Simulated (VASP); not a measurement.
# Sc2AlP3 (P4mm) in VASP: relaxation of cell and atoms with PBE

Aim: the relaxation of cell and atoms of Sc2AlP3 with PBE.

All numbers are computed with VASP 6.6.1; they aren't measurements. Logs are shortened: lines on timing, memory, paths and dates and some standing lists are left out, and cuts for length are marked.

## Step 1: The cell of the first run

The structure is tetragonal, space group P4mm (No. 99). Conventional cell: a = 5.083 Å, b = 5.083 Å, c = 5.195 Å, α = 90.00°, β = 90.00°, γ = 90.00°. Within 3.6 Å of Sc (site symmetry 2mm) lie 4 P at 2.55 to 2.63 Å and 2 Al at 3.42 Å and 4 Sc at 3.59 Å. Within 3.5 Å of Al (site symmetry 4mm) lie 6 P at 2.54 to 2.66 Å and 4 Sc at 3.42 Å. P (site symmetry 2mm) has 2 Al at 2.56 Å and 2 Sc at 2.56 to 2.63 Å and 6 P at 3.49 to 3.59 Å within 3.6 Å. P (site symmetry 4mm) has 2 Al at 2.54 to 2.66 Å and 4 Sc at 2.55 Å and 4 P at 3.49 Å within 3.5 Å.

The cell was generated, and may not be a known phase.

## Step 2: Relaxation of cell and atoms, PBE

Contents of INCAR:

```
SYSTEM = Sc2AlP3
ALGO = Normal
EDIFF = 1E-6
EDIFFG = -0.01
ENCUT = 600
GGA = PE
IBRION = 2
ISIF = 3
ISMEAR = 0
LASPH = .True.
LCHARG = .False.
LREAL = .False.
LWAVE = .False.
NELM = 100
NSW = 100
PREC = Accurate
SIGMA = 0.1
```

Contents of KPOINTS:

```
k-points
0
Gamma
  8 8 8
  0 0 0
```

Contents of POSCAR:

```
Sc2AlP3
1.0
    5.0825271443      0.0000000000      0.0000000000
    0.0000000000      5.0825271443      0.0000000000
    0.0000000000      0.0000000000      5.1947933410
Sc Al P
2 1 3
Direct
    0.5000000000      0.0000000000      0.3616950416
    0.0000000000      0.5000000000      0.3616950416
    0.0000000000      0.0000000000      0.9198467644
    0.5000000000      0.0000000000      0.8680321289
    0.0000000000      0.5000000000      0.8680321289
    0.0000000000      0.0000000000      0.4086060545
```

Potentials or basis: VASP PAW PBE potentials, release 64 (Sc_sv, Al, P).

On the command line:

```bash
$ cat potpaw_PBE.64/Sc_sv/POTCAR potpaw_PBE.64/Al/POTCAR potpaw_PBE.64/P/POTCAR > POTCAR
$ mpirun -np 1 vasp_std > vasp.out
```

OUTCAR:

```text
SYSTEM = Sc2AlP3
   EDIFF = 1E-6
   EDIFFG = -0.01
   ENCUT = 600
   GGA = PE
   IBRION = 2
   ISIF = 3
   ISMEAR = 0
   LASPH = .True.
   LREAL = .False.
   NELM = 100
   NSW = 100
   PREC = Accurate

 ion  position               nearest neighbor table
   1  0.500  0.000  0.362-   6 2.55   6 2.55   4 2.56   4 2.63
   2  0.000  0.500  0.362-   6 2.55   6 2.55   5 2.56   5 2.63
   3  0.000  0.000  0.920-   6 2.54   5 2.56   4 2.56   5 2.56   4 2.56   6 2.66
   4  0.500  0.000  0.868-   3 2.56   3 2.56   1 2.56   1 2.63
   5  0.000  0.500  0.868-   3 2.56   3 2.56   2 2.56   2 2.63
   6  0.000  0.000  0.409-   3 2.54   2 2.55   1 2.55   2 2.55   1 2.55   3 2.66

  LATTYP: Found a simple tetragonal cell.
 ALAT       =     5.0825271443
 C/A-ratio  =     1.0220886566

  Lattice vectors:

 A1 = (   5.0825271443,   0.0000000000,   0.0000000000)
 A2 = (   0.0000000000,   5.0825271443,   0.0000000000)
 A3 = (   0.0000000000,   0.0000000000,   5.1947933410)

Analysis of symmetry for initial positions (statically):
=====================================================================
 Subroutine PRICEL returns:
 Original cell was already a primitive cell.

 Routine SETGRP: Setting up the symmetry group for a
 simple tetragonal supercell.

 Subroutine GETGRP returns: Found  8 space group operations
 (whereof  8 operations were pure point group operations)
 out of a pool of 16 trial point group operations.

The static configuration has the point symmetry C_4v.

Analysis of symmetry for dynamics (positions and initial velocities):
=====================================================================
 Subroutine PRICEL returns:
 Original cell was already a primitive cell.

 Routine SETGRP: Setting up the symmetry group for a
 simple tetragonal supercell.

 Subroutine GETGRP returns: Found  8 space group operations
 (whereof  8 operations were pure point group operations)
 out of a pool of 16 trial point group operations.

The dynamic configuration has the point symmetry C_4v.

 Subroutine INISYM returns: Found  8 space group operations
 (whereof  8 operations are pure point group operations),
 and found     1 'primitive' translations

----------------------------------------------------------------------------------------

                                     Primitive cell

[... 113 lines left out ...]
   ISMEAR =     0;   SIGMA  =   0.10  broadening in eV -4-tet -1-fermi 0-gaus
   EFERMI_NEDOS =   21; number of points for ismear=-14 and -15
   IALGO  =     38    algorithm
   IMIX   =      4    mixing-type and parameters
     AMIX     =   0.40;   BMIX     =  1.00
     AMIX_MAG =   1.60;   BMIX_MAG =  1.00
  volume/ion in A,a.u.               =      22.37       150.93
  Fermi-wavevector in a.u.,A,eV,Ry     =   1.093584  2.066575 16.271569  1.195927
  Thomas-Fermi vector in A             =   2.229872
   LORBIT       =      0    0 simple, 1 ext, 2 COOP (PROOUT), +10 PAW based schemes
   GGA     = PE    functional components
   LHFCALC =     F    Hartree Fock is set to
   AEXX    =    0.0000 exact exchange contribution
   IVDW    =     0    specifies the selected vdW correction
   LEPSILON=     F    determine dielectric tensor
   LRPA    =     F    only Hartree local field effects (RPA)
 conjugate gradient relaxation of ions
 non-spin polarized calculation
 Gauss-broadening in eV      SIGMA  =   0.10
  energy-cutoff  :      600.00
  volume of cell :      134.19
 maximum number of plane-waves:      4512
 NGX is ok and might be reduce to    42

--------------------------------------- Ionic step        1  -------------------------------------------

 number of electron      40.0000001 magnetization

 Free energy of the ion-electron system (eV)
  ---------------------------------------------------
  ext. energy  EPLUGINS =         0.00000000
  ---------------------------------------------------
  free energy    TOTEN  =       -34.58587147 eV

  energy without entropy =      -34.56625942  energy(sigma->0) =      -34.57606544

------------------------ aborting loop because EDIFF is reached ----------------------------------------

  FORCE on cell =-STRESS in cart. coord.  units (eV):
  Direction    XX          YY          ZZ          XY          YZ          ZX
  --------------------------------------------------------------------------------------
  -------------------------------------------------------------------------------------
  Total        0.2287941      0.2287941     -0.3337556      0.0000000      0.0000000      0.0000000
  in kB        2.7316671      2.7316671     -3.9848454      0.0000000      0.0000000      0.0000000
  external PRESSURE =       0.4928296 kB  Pullay stress =       0.0000000 kB
[... 101 lines left out ...]
  FREE ENERGIE OF THE ION-ELECTRON SYSTEM (eV)
  ---------------------------------------------------
  free  energy   TOTEN  =       -34.5871371430 eV

  energy  without entropy=      -34.5676807735  energy(sigma->0) =      -34.57740896

[... ionic steps 4 to 14 ...]

--------------------------------------- Ionic step       15  -------------------------------------------

 number of electron      39.9999999 magnetization

------------------------ aborting loop because EDIFF is reached ----------------------------------------
[... 75 lines left out ...]
--------------------------------------- Ionic step       17  -------------------------------------------

 number of electron      39.9999998 magnetization

 Free energy of the ion-electron system (eV)
  ---------------------------------------------------
  ext. energy  EPLUGINS =         0.00000000
  ---------------------------------------------------
  free energy    TOTEN  =       -34.58821858 eV

  energy without entropy =      -34.56877334  energy(sigma->0) =      -34.57849596

 E-fermi :   4.3324     XC(G=0):  -9.3442

 val. band max:        4.3315052467   @ k =   0.2500   0.2500   0.5000
 cond. band min:       4.3401058933   @ k =   0.0000   0.0000   0.0000
 fundamental gap:      0.0086006466
 Fermi energy:         4.3324328543

 k-point     1 :       0.0000    0.0000    0.0000
  band No.  band energies     occupation
      1     -45.4913      2.00000
      2     -45.4797      2.00000
      3     -24.2795      2.00000
      4     -24.2795      2.00000
      5     -24.1174      2.00000
      6     -24.1174      2.00000
[... 637 lines left out ...]
     23       5.4459      0.00000
     24       5.7368      0.00000

 [... further k-points ...]
[... 5 lines left out ...]
  --------------------------------------------------------------------------------------
  -------------------------------------------------------------------------------------
  Total       -0.0294080     -0.0294080     -0.0174331      0.0000000      0.0000000      0.0000000
  in kB       -0.3492600     -0.3492600     -0.2070418      0.0000000      0.0000000      0.0000000
  external PRESSURE =      -0.3018539 kB  Pullay stress =       0.0000000 kB
[... 21 lines left out ...]
  FREE ENERGIE OF THE ION-ELECTRON SYSTEM (eV)
  ---------------------------------------------------
  free  energy   TOTEN  =       -34.5882185776 eV

  energy  without entropy=      -34.5687733449  energy(sigma->0) =      -34.57849596

 reached required accuracy - stopping structural energy minimisation
```

OSZICAR:

```text
N       E                     dE             d eps       ncg     rms          rms(c)
DAV:   1     0.567829769907E+03    0.56783E+03   -0.18779E+04  3600   0.171E+03
DAV:   2     0.390569733678E+02   -0.52877E+03   -0.52492E+03  5120   0.590E+02
DAV:   3    -0.358677185522E+02   -0.74925E+02   -0.74091E+02  5976   0.214E+02
DAV:   4    -0.402370813281E+02   -0.43694E+01   -0.42911E+01  5856   0.429E+01
[... 123 lines left out ...]
       N       E                     dE             d eps       ncg     rms          rms(c)
DAV:   1    -0.345882257339E+02   -0.84871E-05   -0.70941E-04  5584   0.456E-01    0.219E-02
DAV:   2    -0.345882209912E+02    0.47427E-05   -0.76365E-05  5584   0.874E-02    0.778E-03
DAV:   3    -0.345882192377E+02    0.17534E-05   -0.15221E-05  5416   0.266E-02    0.514E-03
DAV:   4    -0.345882185776E+02    0.66009E-06   -0.22492E-06  3112   0.174E-02
  17 F= -.34588219E+02 E0= -.34578496E+02  d E =-.337935E-04
```

CONTCAR:

```text
Sc2AlP3
   1.00000000000000
     5.1047922746048693    0.0000000000000000    0.0000000000000000
     0.0000000000000000    5.1047922746048693    0.0000000000000000
     0.0000000000000000    0.0000000000000000    5.1769076542566754
  Sc              Al              P
     2     1     3
Direct
     0.5000000000000000    0.0000000000000000    0.3655337522374343
     1.0000000000000000    0.5000000000000000    0.3655337522374343
     1.0000000000000000    0.0000000000000000    0.9125436248236729
     0.5000000000000000    0.0000000000000000    0.8706533227988522
     1.0000000000000000    0.5000000000000000    0.8706533227988522
     1.0000000000000000    0.0000000000000000    0.4029893850037479

  0.00000000E+00  0.00000000E+00  0.00000000E+00
  0.00000000E+00  0.00000000E+00  0.00000000E+00
  0.00000000E+00  0.00000000E+00  0.00000000E+00
  0.00000000E+00  0.00000000E+00  0.00000000E+00
  0.00000000E+00  0.00000000E+00  0.00000000E+00
  0.00000000E+00  0.00000000E+00  0.00000000E+00
```

Run time: 32 min. Hardware: 1 thread of Oxide Virtual Turin-like, shared host; peak memory 0.44 GiB.

Results:

```
Free energy                           : -34.5882 eV
Relaxed volume                        : 22.48 Å³/atom
Relaxed cell                          : a = 5.105 Å, b = 5.105 Å, c = 5.177 Å, α = 90.00°, β = 90.00°, γ = 90.00°
Space group after relaxing (to 0.1 Å) : P4mm (No. 99)
Energy gained by relaxing             : 0.4 meV/atom
Ionic steps                           : 17
Pressure after relaxing               : 0.0 GPa
Largest force after relaxing          : 0.009 eV/Å
Band gap on the k mesh                : zero (bands 20 and 21 overlap by 1.01 eV)
```

Forces on the atoms (eV/Å):
```
Sc   0.000  0.000  0.009
Sc   0.000  0.000  0.009
Al   0.000  0.000 -0.003
P    0.000  0.000 -0.006
P    0.000  0.000 -0.006
P    0.000  0.000 -0.003
```

The path:
| step | energy change (eV) | largest force (eV/Å) | pressure (GPa) | volume (Å³) |
| --- | --- | --- | --- | --- |
| 1 | 0.0000 | 0.0403 | 0.05 | 134.19 |
| 2 | -0.0012 | 0.0176 | 0.08 | 134.33 |
| 3 | -0.0013 | 0.0251 | 0.09 | 134.38 |
| 4 | -0.0014 | 0.0238 | -0.05 | 134.67 |
| 5 | -0.0014 | 0.0251 | -0.04 | 134.64 |
| 6 | -0.0014 | 0.0211 | -0.03 | 134.65 |
| 7 | -0.0016 | 0.0194 | -0.05 | 134.69 |
| 8 | -0.0018 | 0.0300 | -0.08 | 134.77 |
| 9 | -0.0019 | 0.0278 | -0.06 | 134.75 |
| 10 | -0.0021 | 0.0208 | 0.01 | 134.66 |
| 11 | -0.0021 | 0.0075 | 0.14 | 134.49 |
| 12 | -0.0021 | 0.0112 | 0.11 | 134.53 |
| 13 | -0.0022 | 0.0083 | 0.09 | 134.60 |
| 14 | -0.0023 | 0.0148 | 0.03 | 134.78 |
| 15 | -0.0023 | 0.0157 | 0.04 | 134.80 |
| 16 | -0.0023 | 0.0102 | -0.02 | 134.88 |
| 17 | -0.0023 | 0.0087 | -0.03 | 134.90 |

Final structure:
```
Sc Al P
1.0
     5.10479    0.00000    0.00000
     0.00000    5.10479    0.00000
     0.00000    0.00000    5.17691
Sc Al P
2 1 3
Direct
  0.50000 0.00000 0.36553
  0.00000 0.50000 0.36553
  0.00000 0.00000 0.91254
  0.50000 0.00000 0.87065
  0.00000 0.50000 0.87065
  0.00000 0.00000 0.40299
```
